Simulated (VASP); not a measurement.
Input of a VASP 6.6.1 run:

The input INCAR:

```
SYSTEM = Al12O
ALGO = Normal
DIPOL = 0.5 0.5 0.328
EDIFF = 1E-6
ENCUT = 520
GGA = PE
IDIPOL = 3
ISIF = 2
ISMEAR = 0
LASPH = .TRUE.
LCHARG = .FALSE.
LDIPOL = .TRUE.
LREAL = .FALSE.
LWAVE = .FALSE.
NBANDS = 33
NELM = 80
PREC = Accurate
SIGMA = 0.1
```

The input KPOINTS:

```
k-points
0
G
  6 6 1
  0 0 0
```

Contents of POSCAR:

```
Al12O
1.0
    5.7135165837      0.0000000000      0.0000000000
   -2.8567582918      4.9480505064      0.0000000000
    0.0000000000      0.0000000000     20.1013782092
Al O
12 1
Direct
    0.3333333333      0.1666666667      0.1989913308
    0.3333333333      0.6666666667      0.1989913308
    0.8333333334      0.1666666667      0.1989913308
    0.8333333333      0.6666666667      0.1989913308
    0.1666666667      0.3333333333      0.3134471539
    0.1666666667      0.8333333333      0.3134471539
    0.6666666667      0.3333333333      0.3134471539
    0.6666666666      0.8333333333      0.3134471539
    0.0000000000      0.0000000000      0.4278999241
    0.0000000000      0.5000000000      0.4278999241
    0.5000000000      0.0000000000      0.4278999241
    0.5000000000      0.5000000000      0.4278999241
    0.0833333334      0.1666666667      0.5001901310
```

Potentials or basis: VASP PAW PBE potentials, release 64 (Al, O).

Launch:

```console
$ cat potpaw_PBE.64/Al/POTCAR potpaw_PBE.64/O/POTCAR > POTCAR
$ mpirun -np 1 vasp_std > vasp.out
```

Problem. Predict the band gap on the k mesh.

Solution. Zero (bands 21 and 22 overlap by 0.64 eV).

Problem. Estimate the largest force.

Solution. 1.926 eV/Å.

Forces in eV/Å, atoms in the order of the input:
```
Al   0.061 -0.003 -0.074
Al   0.000 -0.026 -0.110
Al  -0.061 -0.003 -0.074
Al   0.000  0.021 -0.169
Al   0.000  0.073  0.178
Al   0.002  0.055  0.063
Al   0.000  0.020 -0.022
Al  -0.002  0.055  0.063
Al   0.000 -1.270 -0.800
Al   0.206 -0.274  0.509
Al   0.000 -0.298 -0.149
Al  -0.206 -0.274  0.509
O    0.000  1.925  0.076
```

Run time: the PBE single point behind this (13 atoms in its input) took 13 min (wall time) on one MPI rank of Intel Xeon 6975P-C (Granite Rapids). The host was shared with other jobs, which can slow a run.
